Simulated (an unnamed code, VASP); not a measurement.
Two plane-wave programs on H

File INCAR:

```
  ALGO = Normal
  EDIFF = 1E-6
  EDIFFG = -0.01
  ENCUT = 600
  GGA = RE
  IBRION = 2
  ISIF = 3
  ISMEAR = -1
  LASPH = T
  LCHARG = F
  LREAL = F
  LWAVE = F
  NELM = 60
  NSW = 60
  PREC = Accurate
  SIGMA = 0.05
```

File KPOINTS:

```
k-points
0
Gamma
  11 11 11
```

The input POSCAR:

```
H
1.0
   -1.6915344700      1.6915344700      2.0584739900
    1.6915344700     -1.6915344700      2.0584739900
    1.6915344700      1.6915344700     -2.0584739900
H
2
Direct
    0.0901377100      0.0901377100      0.0000000000
    0.9098622900      0.9098622900      0.0000000000
```

File input.yaml:

```yaml
crystal:
  lattice:
    - [-1.69153447, 1.69153447, 2.05847399]
    - [1.69153447, -1.69153447, 2.05847399]
    - [1.69153447, 1.69153447, -2.05847399]
  atoms:
    - { symbol: H, position: [0.09013771, 0.09013771, 0.0] }
    - { symbol: H, position: [0.90986229, 0.90986229, 0.0] }
hamiltonian:
  xc: revpbe
  pseudopotentials: { kind: paw }
kpoints:
  mp_grid: { grid: [11, 11, 11] }
scf:
  occupations: { method: fermi_dirac, width: 0.05 }
output:
  forces: true
  stress: true
  eigenvalues: true
relax:
  f_tol: 0.01
  max_steps: 40
  cell: { stress_tol: 0.05 }
```

Alike in both runs: task relaxation of cell and atoms; functional revPBE; k mesh 11 × 11 × 11; occupations fermi-dirac, width 0.05 eV; no spin polarisation.

```csv
,VASP,unnamed code
version,VASP 6.6.1,unnamed code
potentials or method,"VASP PAW PBE potentials, release 64 (H)",unnamed-code PAW
plane-wave cutoff (eV),600,420
valence electrons in the cell,2,2
```

```tsv
	VASP	unnamed code	unnamed code less VASP
gap on the k mesh at the Fermi level, each at its own relaxed structure (eV)	9.70	9.80	+0.098
relaxed volume (Å³/atom)	16.93	24.67	+7.742
relaxed cell length with the largest relative difference (Å)	3.559	4.037	+0.4781
```

VASP's potentials were made for PBE, not for revPBE. One of these differences is far larger than is usual between the two programs; its cause wasn't traced.

Noted on VASP's run: the volume moved by over 15 %. Noted on the unnamed code's run: the potentials were made for another functional, which shifts forces and pressure; the volume moved by over 15 %; odd divisions of the mesh miss points on the zone boundary, where band edges often lie, so the gap on the mesh can be too wide; the plane-wave basis is chosen anew once the cell has moved, so the energies of steps on either side of that aren't comparable.

Run times:

- unnamed code: 13 s of wall time on 2 threads of an Arm Neoverse V2, started by `dft run input.yaml --threads 2 --pin off --max-ram 5632MiB --backend cpu --events-out ev --progress --plain --runs-dir out`.

Each time is that of a single run on a shared host, so it is rough. The unnamed code's time covers its whole relaxation, of 18 steps. The unnamed code was a development build.
